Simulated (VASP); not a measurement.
# Na (Im-3m) in VASP: further runs

The runs below take Na through electric field gradients, with PBE.

Program: VASP 6.6.1. These are calculated values, not measurements. Logs are shortened: lines on timing, memory, paths and dates and some standing lists are left out, and cuts for length are marked.

**1. The cell of the first run**

It takes space group Im-3m (No. 229, cubic). Conventional cell: a = 4.160 Å, b = 4.160 Å, c = 4.160 Å, α = 90.00°, β = 90.00°, γ = 90.00°. Na (site symmetry m-3m) has 14 Na at 3.60 to 4.16 Å within 4.7 Å.

**2. Electric field gradients, PBE (volume scaled by 0.975)**

INCAR

```
  ALGO = Normal
  EDIFF = 1E-8
  ENCUT = 520
  GGA = PE
  ISIF = 2
  ISMEAR = -1
  LASPH = True
  LCHARG = False
  LEFG = True
  LREAL = False
  LWAVE = False
  NBANDS = 10
  NELM = 80
  PREC = Accurate
  SIGMA = 0.08
```

KPOINTS

```
k-points
0
Gamma
  13 13 13
```

POSCAR

```
Na
1.0
   -2.0798100732      2.0798100732      2.0798100732
    2.0798100732     -2.0798100732      2.0798100732
    2.0798100732      2.0798100732     -2.0798100732
Na
1
Direct
    0.0000000000      0.0000000000      0.0000000000
```

Potentials or basis: VASP PAW PBE potentials, release 64 (Na_pv).

Command:

```bash
> cat potpaw_PBE.64/Na_pv/POTCAR > POTCAR
> mpirun -np 1 vasp_std > vasp.out
```

OUTCAR:

```text
EDIFF = 1E-8
   ENCUT = 520
   GGA = PE
   ISIF = 2
   ISMEAR = -1
   LASPH = True
   LREAL = False
   NELM = 80
   PREC = Accurate

 ion  position               nearest neighbor table
   1  0.000  0.000  0.000-

  LATTYP: Found a body centered cubic cell.
 ALAT       =     4.1596201464

  Lattice vectors:

 A1 = (  -2.0798100732,   2.0798100732,   2.0798100732)
 A2 = (   2.0798100732,  -2.0798100732,   2.0798100732)
 A3 = (   2.0798100732,   2.0798100732,  -2.0798100732)

Analysis of symmetry for initial positions (statically):
=====================================================================
 Subroutine PRICEL returns:
 Original cell was already a primitive cell.

 Routine SETGRP: Setting up the symmetry group for a
 body centered cubic supercell.

 Subroutine GETGRP returns: Found 48 space group operations
 (whereof 48 operations were pure point group operations)
 out of a pool of 48 trial point group operations.

The static configuration has the point symmetry O_h .

Analysis of symmetry for dynamics (positions and initial velocities):
=====================================================================
 Subroutine PRICEL returns:
 Original cell was already a primitive cell.

 Routine SETGRP: Setting up the symmetry group for a
 body centered cubic supercell.

 Subroutine GETGRP returns: Found 48 space group operations
 (whereof 48 operations were pure point group operations)
 out of a pool of 48 trial point group operations.

The dynamic configuration has the point symmetry O_h .

 Subroutine INISYM returns: Found 48 space group operations
 (whereof 48 operations are pure point group operations),
 and found     1 'primitive' translations

----------------------------------------------------------------------------------------

                                     Primitive cell

  volume of cell :      35.9858

  direct lattice vectors                    reciprocal lattice vectors
    -2.079810073  2.079810073  2.079810073     0.000000000  0.240406567  0.240406567
     2.079810073 -2.079810073  2.079810073     0.240406567  0.000000000  0.240406567
     2.079810073  2.079810073 -2.079810073     0.240406567  0.240406567  0.000000000

  length of vectors
     3.602336717  3.602336717  3.602336717     0.339986228  0.339986228  0.339986228

  position of ions in fractional coordinates (direct lattice)
     0.000000000  0.000000000  0.000000000

  ion indices of the primitive-cell ions
   primitive index   ion index
                 1           1

----------------------------------------------------------------------------------------

 KPOINTS: k-points

Automatic generation of k-mesh.
 Grid dimensions read from file:
 generate k-points for:   13   13   13

 Generating k-lattice:

  Cartesian coordinates                     Fractional coordinates (reciprocal lattice)
     0.000000000  0.018492813  0.018492813     0.076923077  0.000000000  0.000000000
     0.018492813  0.000000000  0.018492813     0.000000000  0.076923077  0.000000000
     0.018492813  0.018492813  0.000000000     0.000000000  0.000000000  0.076923077

  Length of vectors
     0.026152787  0.026152787  0.026152787

  Shift w.r.t. Gamma in fractional coordinates (k-lattice)
     0.000000000  0.000000000  0.000000000

 Subroutine IBZKPT returns following result:
 ===========================================

 Found     84 irreducible k-points:

 Following reciprocal coordinates:
            Coordinates               Weight
  0.000000  0.000000  0.000000      1.000000
  0.076923  0.000000  0.000000     12.000000
  0.153846  0.000000  0.000000     12.000000
  0.230769  0.000000  0.000000     12.000000
  0.307692  0.000000  0.000000     12.000000
  0.384615  0.000000  0.000000     12.000000
[... 16 lines left out ...]
  0.153846  0.076923  0.076923     24.000000
  0.230769  0.076923  0.076923     24.000000
 [... further k-points ...]
   k-points           NKPTS =     84   k-points in BZ     NKDIM =     84   number of bands    NBANDS=     10
   number of dos      NEDOS =    301   number of ions     NIONS =      1
   total plane-waves  NPLWV =  21952
   dimension x,y,z NGX =    28 NGY =   28 NGZ =   28
   dimension x,y,z NGXF=    56 NGYF=   56 NGZF=   56
   ions per type =               1
   NGX,Y,Z   is equivalent  to a cutoff of  12.92, 12.92, 12.92 a.u.
   NGXF,Y,Z  is equivalent  to a cutoff of  25.84, 25.84, 25.84 a.u.
 SYSTEM =  unknown system
   PREC   = accura    normal or accurate (medium, high low for compatibility)
   ISTART =      0    job   : 0-new  1-cont  2-samecut
   ICHARG =      2    charge: 1-file 2-atom 10-const
   ISPIN  =      1    spin polarized calculation?
   LNONCOLLINEAR =      F non collinear calculations
   LSORBIT =      F    spin-orbit coupling
   LASPH  =      T    aspherical Exc in radial PAW
   ENCUT  =  520.0 eV  38.22 Ry    6.18 a.u.   6.70  6.70  6.70*2*pi/ulx,y,z
   NELM   =     80;   NELMIN=  2; NELMDL= -5     # of ELM steps
   EDIFF  = 0.1E-07   stopping-criterion for ELM
   LREAL  =      F    real-space projection
   EDIFFG = 0.1E-06   stopping-criterion for IOM
   NSW    =      0    number of steps for IOM
   IBRION =     -1    ionic relax: 0-MD 1-quasi-New 2-CG
   NFREE  =      0    steps in history (QN), initial steepest desc. (CG)
   ISIF   =      2    stress and relaxation
   ISYM   =      2    0-nonsym 1-usesym 2-fastsym
   POTIM  = 0.5000    time-step for ionic-motion
   TEBEG  =    0.0;   TEEND  =   0.0 temperature during run
   PSTRESS=    0.0 pullay stress
   NELECT =       7.0000    total number of electrons
   NUPDOWN=      -1.0000    fix difference up-down
   EMIN   =  10.00;   EMAX   =-10.00  energy-range for DOS
   EFERMI =   0.00;   METHOD = LEGACY
   ISMEAR =    -1;   SIGMA  =   0.08  broadening in eV -4-tet -1-fermi 0-gaus
   EFERMI_NEDOS =   21; number of points for ismear=-14 and -15
   IALGO  =     38    algorithm
   IMIX   =      4    mixing-type and parameters
     AMIX     =   0.40;   BMIX     =  1.00
     AMIX_MAG =   1.60;   BMIX_MAG =  1.00
  volume/ion in A,a.u.               =      35.99       242.84
  Fermi-wavevector in a.u.,A,eV,Ry     =   0.948558  1.792514 12.242006  0.899762
  Thomas-Fermi vector in A             =   2.076758
   LORBIT       =      0    0 simple, 1 ext, 2 COOP (PROOUT), +10 PAW based schemes
   GGA     = PE    functional components
   LHFCALC =     F    Hartree Fock is set to
   AEXX    =    0.0000 exact exchange contribution
   IVDW    =     0    specifies the selected vdW correction
   LEPSILON=     F    determine dielectric tensor
   LRPA    =     F    only Hartree local field effects (RPA)
 non-spin polarized calculation
  energy-cutoff  :      520.00
  volume of cell :       35.99
 maximum number of plane-waves:       981
   NGX = 13   NGY = 13   NGZ = 13

 number of electron       6.9999991 magnetization

 Free energy of the ion-electron system (eV)
  ---------------------------------------------------
  ext. energy  EPLUGINS =         0.00000000
  ---------------------------------------------------
  free energy    TOTEN  =        -1.31477208 eV

  energy without entropy =       -1.30431143  energy(sigma->0) =       -1.30954176

 E-fermi :   0.4406     XC(G=0):  -6.5801

 val. band max:        0.3760223727   @ k =  -0.3077   0.3077   0.3077
 cond. band min:       0.4710164720   @ k =  -0.3846   0.4615   0.0769
 fundamental gap:      0.0949940992
 Fermi energy:         0.4406393890

 k-point     1 :       0.0000    0.0000    0.0000
  band No.  band energies     occupation
      1     -24.4633      2.00000
      2     -24.4633      2.00000
      3     -24.4633      2.00000
      4      -2.9254      2.00000
      5      12.3427      0.00000
      6      12.3427      0.00000
      7      12.3427      0.00000
      8      13.3599      0.00000
      9      13.3599      0.00000
     10      13.9295      0.00000

 k-point     2 :       0.0769    0.0000    0.0000
  band No.  band energies     occupation
      1     -24.4656      2.00000
      2     -24.4641      2.00000
      3     -24.4633      2.00000
      4      -2.8189      2.00000
      5      10.9934      0.00000
      6      11.6853      0.00000
      7      11.9576      0.00000
      8      12.5608      0.00000
      9      12.8157      0.00000
     10      14.3270      0.00000
[... 274 lines left out ...]
 k-point    24 :       0.2308    0.0769    0.0769
  band No.  band energies     occupation
      1     -24.4912      2.00000
      2     -24.4719      2.00000
      3     -24.4652      2.00000
      4      -1.0421      2.00000
      5       5.3603      0.00000
      6       7.5129      0.00000
      7       8.6756      0.00000
      8      12.6606      0.00000
      9      13.3519      0.00000
     10      15.6403      0.00000

 [... further k-points ...]

------------------------ aborting loop because EDIFF is reached ----------------------------------------

  FORCE on cell =-STRESS in cart. coord.  units (eV):
  Direction    XX          YY          ZZ          XY          YZ          ZX
  --------------------------------------------------------------------------------------
  -------------------------------------------------------------------------------------
  Total        0.0517379      0.0517379      0.0517379      0.0000000      0.0000000      0.0000000
  in kB        2.3034997      2.3034997      2.3034997      0.0000000      0.0000000      0.0000000
  external PRESSURE =       2.3034997 kB  Pullay stress =       0.0000000 kB

 VOLUME and BASIS-vectors are now :
 -----------------------------------------------------------------------------
  energy-cutoff  :      520.00
  volume of cell :       35.99
      direct lattice vectors                 reciprocal lattice vectors
    -2.079810073  2.079810073  2.079810073     0.000000000  0.240406567  0.240406567
     2.079810073 -2.079810073  2.079810073     0.240406567  0.000000000  0.240406567
     2.079810073  2.079810073 -2.079810073     0.240406567  0.240406567  0.000000000

 POSITION                                       TOTAL-FORCE (eV/Angst)
 -----------------------------------------------------------------------------------
      0.00000      0.00000      0.00000        -0.000000      0.000000     -0.000000
 -----------------------------------------------------------------------------------
    total drift:                               -0.000000     -0.000000     -0.000000

  FREE ENERGIE OF THE ION-ELECTRON SYSTEM (eV)
  ---------------------------------------------------
  free  energy   TOTEN  =        -1.3147720822 eV

  energy  without entropy=       -1.3043114284  energy(sigma->0) =       -1.30954176

 Electric field gradients (V/A^2)
---------------------------------------------------------------------
 ion       V_xx      V_yy      V_zz      V_xy      V_xz      V_yz
---------------------------------------------------------------------
   1       0.000     0.000    -0.000    -0.005    -0.005    -0.005
---------------------------------------------------------------------

 Electric field gradients after diagonalization (V/A^2)
 (convention: |V_zz| > |V_xx| > |V_yy|)
----------------------------------------------------------------------
 ion       V_xx      V_yy      V_zz     asymmetry (V_yy - V_xx)/ V_zz
----------------------------------------------------------------------
   1       0.005     0.005    -0.010       0.000
----------------------------------------------------------------------

           NMR quadrupolar parameters

 Cq : quadrupolar parameter    Cq=e*Q*V_zz/h
 eta: asymmetry parameters     (V_yy - V_xx)/ V_zz
 Q  : nuclear electric quadrupole moment in mb (millibarn)
----------------------------------------------------------------------
 ion       Cq(MHz)       eta       Q (mb)
----------------------------------------------------------------------
   1      -0.000       0.000       1.000
----------------------------------------------------------------------
```

Wall time 8.6 s (1 thread of Intel Xeon 6975P-C (Granite Rapids), shared host); peak memory 0.16 GiB.

Results:

```
Free energy : -1.3148 eV
Pressure    : 0.2 GPa
```

Caveat: the cell differs from its parent crystal (volume scaled by 0.975); without QUAD_EFG the Cq values of the log hold for a quadrupole moment of 1 mb, not for the nuclei.

**3. Electric field gradients, PBE**

This run uses another cell than the first one, of 36.91 Å³/atom, 1.026 times its volume.

INCAR

```
ALGO = Normal ; EDIFF = 1E-8
ENCUT = 520 ; GGA = PE
ISIF = 2 ; ISMEAR = -1
LASPH = T ; LCHARG = F
LEFG = T ; LREAL = F
LWAVE = F ; NBANDS = 10
NELM = 80 ; PREC = Accurate
SIGMA = 0.08
```

KPOINTS is that of step 2.

POSCAR

```
Na
1.0
   -2.0974364227      2.0974364227      2.0974364227
    2.0974364227     -2.0974364227      2.0974364227
    2.0974364227      2.0974364227     -2.0974364227
Na
1
Direct
    0.0000000000      0.0000000000      0.0000000000
```

Potentials or basis: VASP PAW PBE potentials, release 64 (Na_pv).

Command:

```bash
> cat potpaw_PBE.64/Na_pv/POTCAR > POTCAR
> mpirun -np 1 vasp_std > vasp.out
```

OUTCAR:

```text
EDIFF = 1E-8
   ENCUT = 520
   GGA = PE
   ISIF = 2
   ISMEAR = -1
   LASPH = T
   LREAL = F
   NELM = 80
   PREC = Accurate

 ion  position               nearest neighbor table
   1  0.000  0.000  0.000-

  LATTYP: Found a body centered cubic cell.
 ALAT       =     4.1948728454

  Lattice vectors:

 A1 = (  -2.0974364227,   2.0974364227,   2.0974364227)
 A2 = (   2.0974364227,  -2.0974364227,   2.0974364227)
 A3 = (   2.0974364227,   2.0974364227,  -2.0974364227)

Analysis of symmetry for initial positions (statically):
=====================================================================
 Subroutine PRICEL returns:
 Original cell was already a primitive cell.

[... 494 lines left out ...]
  in kB        0.2214771      0.2214771      0.2214771      0.0000000     -0.0000000      0.0000000
  external PRESSURE =       0.2214771 kB  Pullay stress =       0.0000000 kB

 VOLUME and BASIS-vectors are now :
 -----------------------------------------------------------------------------
  energy-cutoff  :      520.00
  volume of cell :       36.91
      direct lattice vectors                 reciprocal lattice vectors
    -2.097436423  2.097436423  2.097436423     0.000000000  0.238386248  0.238386248
     2.097436423 -2.097436423  2.097436423     0.238386248  0.000000000  0.238386248
     2.097436423  2.097436423 -2.097436423     0.238386248  0.238386248  0.000000000

 POSITION                                       TOTAL-FORCE (eV/Angst)
 -----------------------------------------------------------------------------------
      0.00000      0.00000      0.00000        -0.000000      0.000000      0.000000
 -----------------------------------------------------------------------------------
    total drift:                               -0.000000     -0.000000     -0.000000

  FREE ENERGIE OF THE ION-ELECTRON SYSTEM (eV)
  ---------------------------------------------------
  free  energy   TOTEN  =        -1.3155406225 eV

  energy  without entropy=       -1.3049447259  energy(sigma->0) =       -1.31024267

 Electric field gradients (V/A^2)
---------------------------------------------------------------------
 ion       V_xx      V_yy      V_zz      V_xy      V_xz      V_yz
---------------------------------------------------------------------
   1      -0.000     0.000     0.000    -0.005    -0.005    -0.005
---------------------------------------------------------------------

 Electric field gradients after diagonalization (V/A^2)
 (convention: |V_zz| > |V_xx| > |V_yy|)
----------------------------------------------------------------------
 ion       V_xx      V_yy      V_zz     asymmetry (V_yy - V_xx)/ V_zz
----------------------------------------------------------------------
   1       0.005     0.005    -0.010       0.000
----------------------------------------------------------------------

           NMR quadrupolar parameters

 Cq : quadrupolar parameter    Cq=e*Q*V_zz/h
 eta: asymmetry parameters     (V_yy - V_xx)/ V_zz
 Q  : nuclear electric quadrupole moment in mb (millibarn)
----------------------------------------------------------------------
 ion       Cq(MHz)       eta       Q (mb)
----------------------------------------------------------------------
   1      -0.000       0.000       1.000
----------------------------------------------------------------------
```

OSZICAR:

```text
N       E                     dE             d eps       ncg     rms          rms(c)
DAV:   1     0.269588079766E+02    0.26959E+02   -0.38294E+03  1686   0.590E+02
DAV:   2    -0.737069503633E+00   -0.27696E+02   -0.27516E+02  1720   0.143E+02
DAV:   3    -0.131120349088E+01   -0.57413E+00   -0.57376E+00  2026   0.231E+01
DAV:   4    -0.131614750407E+01   -0.49440E-02   -0.49437E-02  2002   0.211E+00
DAV:   5    -0.131621905562E+01   -0.71552E-04   -0.71551E-04  1972   0.245E-01    0.205E-01
DAV:   6    -0.131582216984E+01    0.39689E-03   -0.48620E-04  1974   0.263E-01    0.138E-01
DAV:   7    -0.131554746214E+01    0.27471E-03   -0.98853E-04  1922   0.314E-01    0.160E-02
DAV:   8    -0.131554046834E+01    0.69938E-05   -0.45057E-05  2050   0.111E-01    0.224E-03
DAV:   9    -0.131554066867E+01   -0.20034E-06   -0.22587E-07  1946   0.472E-03    0.102E-03
DAV:  10    -0.131554061860E+01    0.50076E-07   -0.55912E-08  1914   0.242E-03    0.115E-04
DAV:  11    -0.131554062247E+01   -0.38710E-08   -0.12085E-09  1162   0.332E-04
   1 F= -.13155406E+01 E0= -.13102427E+01  d E =-.105959E-01
```

stdout:

```text
POSCAR found type information on POSCAR Na
 POSCAR found :  1 types and       1 ions
 scaLAPACK will be used
 LDA part: xc-table for (Slater+PW92), standard interpolation
 POSCAR, INCAR and KPOINTS ok, starting setup
 FFT: planning ... GRIDC
 FFT: planning ... GRID_SOFT
 FFT: planning ... GRID
 WAVECAR not read
 entering main loop
ion   1
```

Wall time 8.5 s (1 thread of Intel Xeon 6975P-C (Granite Rapids), shared host); peak memory 0.16 GiB.

What came out:

- Free energy: -1.3155 eV
- Pressure: 0.0 GPa

Levels at points of the mesh, in eV from the Fermi level:
```
           k point  band 1  band 2  band 3  band 4  band 5  band 6  band 7
(0.00, 0.00, 0.00)  -24.92  -24.92  -24.92   -3.31   11.74   11.74   11.74
```

Caveat: without QUAD_EFG the Cq values of the log hold for a quadrupole moment of 1 mb, not for the nuclei.

[end of part 1 of 2]
